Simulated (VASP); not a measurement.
The system is FeBrO.

```xyz
6
Lattice="3.9216 0.0000 0.0000 0.0000 8.2136 0.0000 0.0000 0.0000 3.4257" Properties=species:S:1:pos:R:3 pbc="T T T"
Fe    0.9804    0.9502    2.5693
Fe    2.9412    7.2635    0.8564
Br    0.9804    2.7107    0.8564
Br    2.9412    5.5029    2.5693
O     0.9804    7.8167    0.8564
O     2.9412    0.3969    2.5693
```

* Program: VASP 6.6.1
* Task: relaxation of cell and atoms
* Functional: r2SCAN
* Potentials or basis: VASP PAW PBE potentials, release 64 (Fe, Br, O)
* Cutoff: 600 eV
* k mesh: 5 × 3 × 5
* Occupations: fermi-dirac, width 0.0142 eV
* Spin: no spin polarisation

At the start: pressure -16.4 GPa; volume 18.39 Å³/atom.

Question: How do energy, volume and symmetry change on relaxing?

Answer: Over 23 steps the energy falls by 228.4 meV/atom and the volume is 16.18 Å³/atom (-12.0 %); space group Pmmn (No. 59, to 0.1 Å) before and after.

The path:
```csv
step,energy change (eV),largest force (eV/Å),pressure (GPa),volume (Å³)
1,0.0000,1.4281,-16.45,110.34
2,-0.7410,1.3162,20.32,82.83
3,-1.2979,0.7513,0.26,92.11
4,-1.2983,0.7261,0.80,91.77
5,-1.3269,0.2158,0.71,92.18
6,-1.3270,0.2069,0.74,92.17
7,-1.3395,0.2228,-0.18,93.17
8,-1.3413,0.2301,-0.64,93.75
9,-1.3480,0.0673,0.58,93.46
10,-1.3481,0.0772,0.76,93.42
11,-1.3548,0.0556,0.58,93.99
12,-1.3637,0.1023,0.13,95.66
13,-1.3678,0.0856,-0.06,96.22
14,-1.3690,0.0669,-0.26,96.84
15,-1.3691,0.0696,0.42,96.70
16,-1.3696,0.0442,0.09,96.77
17,-1.3701,0.0366,0.01,96.91
18,-1.3701,0.0474,0.00,96.94
19,-1.3702,0.0272,0.02,97.01
20,-1.3702,0.0200,-0.01,96.99
21,-1.3703,0.0088,0.10,97.00
22,-1.3703,0.0093,0.12,97.00
23,-1.3703,0.0085,0.03,97.08
```

Final structure:
```
Fe Br O
1.0
     3.66465    0.00000    0.00000
     0.00000    8.21129    0.00000
     0.00000    0.00000    3.22612
Fe Br O
2 2 2
Direct
  0.25000 0.09927 0.75000
  0.75000 0.90073 0.25000
  0.25000 0.31021 0.25000
  0.75000 0.68979 0.75000
  0.25000 0.95760 0.25000
  0.75000 0.04240 0.75000
```

Caveat: the k points lie up to 0.39 Å⁻¹ apart in the final cell, too coarse for converged energies and pressures of a metal; the PAW data sets were made with another functional, which shifts forces and pressure a little; the run has no spin polarisation.

The r2SCAN cell relaxation behind this (6 atoms in its input) took 22 min of wall time on one MPI rank of Intel Xeon 6975P-C (Granite Rapids). The command was `mpirun -np 1 vasp_std > vasp.out`. The host was shared, so the time is rough.
